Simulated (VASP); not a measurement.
Runs of VASP 6.6.1 on SrCl2. The structure is trigonal, space group P-3m1 (No. 164). The conventional cell has a = 4.407 Å, b = 4.407 Å, c = 5.596 Å, α = 90.00°, β = 90.00°, γ = 120.00°. Within 3.8 Å of Sr (site symmetry -3m) lie 6 Cl at 2.90 Å. Cl (site symmetry 3m) has 3 Sr at 2.90 Å and 6 Cl at 3.77 to 3.79 Å within 3.8 Å. 

```csv
level,potentials or basis,k mesh,smearing,gap on the mesh (eV),pressure (GPa),largest force (eV/Å)
PBEsol,"VASP PAW PBE potentials, release 64 (Sr_sv, Cl)",6 × 6 × 4,gaussian 0.01 eV,4.99,-0.3,0.11
PBEsol,"VASP PAW PBE potentials, release 64 (Sr_sv, Cl)",6 × 6 × 4,methfessel-paxton 0.05 eV,4.99,-0.3,0.11
LDA,"VASP PAW LDA potentials, release 64 (Sr_sv, Cl)",6 × 6 × 4,gaussian 0.01 eV,4.71,-1.9,0.20
PBEsol,"VASP PAW PBE potentials, release 64 (Sr_sv, Cl)",6 × 6 × 4,fermi-dirac 0.2 eV,4.99,-0.3,0.11
LDA,"VASP PAW LDA potentials, release 64 (Sr_sv, Cl)",3 × 3 × 2,gaussian 0.01 eV,4.71,(a),0.20
PBE,"VASP PAW PBE potentials, release 64 (Sr_sv, Cl)",3 × 3 × 2,gaussian 0.01 eV,5.16,1.3,0.02
PBEsol,"VASP PAW PBE potentials, release 64 (Sr_sv, Cl)",6 × 6 × 4,methfessel-paxton 0.2 eV,4.99,-0.3,0.11
```

Alike in all rows: task single point; no spin polarisation; cell as given; cutoff (eV) 500.

**Question.** Estimate the missing entries.

**Answer.** (a) -1.8.

Caveats: some runs use coarse meshes; the PAW data sets were made with another functional, which shifts forces and pressure a little (at least some runs).

A k mesh can miss the band edges, and the runs leave out spin-orbit coupling on Sr.

Wall time of the runs with 3 atoms in the input: PBE single point, 5.6 s; LDA single point (2 runs), 4.5 to 15 s each; PBEsol single point (4 runs), 16 to 19 s each. They ran on one MPI rank of AMD EPYC 9R45 (Zen 5). Launch command: `mpirun -np 1 vasp_std > vasp.out`. The times give a sense of scale, and aren't a controlled comparison. The hosts were shared, so the times are rough.
